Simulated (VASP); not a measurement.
Pd:

```
Pd
1.0
     3.89000    0.00000    0.00000
     0.00000    3.89000    0.00000
     0.00000    0.00000    3.89000
Pd
4
Direct
  0.00000 0.00000 0.00000
  0.00000 0.50000 0.50000
  0.50000 0.00000 0.50000
  0.50000 0.50000 0.00000
```

| Item | Value |
| --- | --- |
| Program | VASP 6.6.1 |
| Task | relaxation of volume and atoms at fixed shape |
| Functional | LDA |
| Potentials or basis | VASP PAW LDA potentials, release 64 (Pd) |
| Cutoff | 500 eV |
| k mesh | 5 × 5 × 5 |
| Occupations | fermi-dirac, width 0.1 eV |
| Spin | no spin polarisation |

At the start: pressure -7.7 GPa; volume 14.72 Å³/atom.

Where does the relaxation end?

Over 4 steps the energy falls by 13.6 meV/atom and the volume is 14.17 Å³/atom (-3.7 %); space group Fm-3m (No. 225, to 0.1 Å) before and after.

The path:
```tsv
step	energy change (eV)	largest force (eV/Å)	pressure (GPa)	volume (Å³)
1	0.0000	0.0000	-7.69	58.86
2	0.1346	0.0000	17.89	53.05
3	-0.0544	0.0000	-0.18	56.73
4	-0.0544	0.0000	0.00	56.69
```

Final structure:
```
CELL_PARAMETERS angstrom
3.84142 0.00000 0.00000
0.00000 3.84142 0.00000
0.00000 0.00000 3.84142
ATOMIC_POSITIONS crystal
Pd 0.00000 0.00000 0.00000
Pd 0.00000 0.50000 0.50000
Pd 0.50000 0.00000 0.50000
Pd 0.50000 0.50000 0.00000
```

Run time: the LDA cell relaxation behind this (4 atoms in its input) took 20 s on one MPI rank of Intel Xeon 8481C. Command: `mpirun -np 1 vasp_std > vasp.out`. The host was shared with other jobs, which can slow a run.
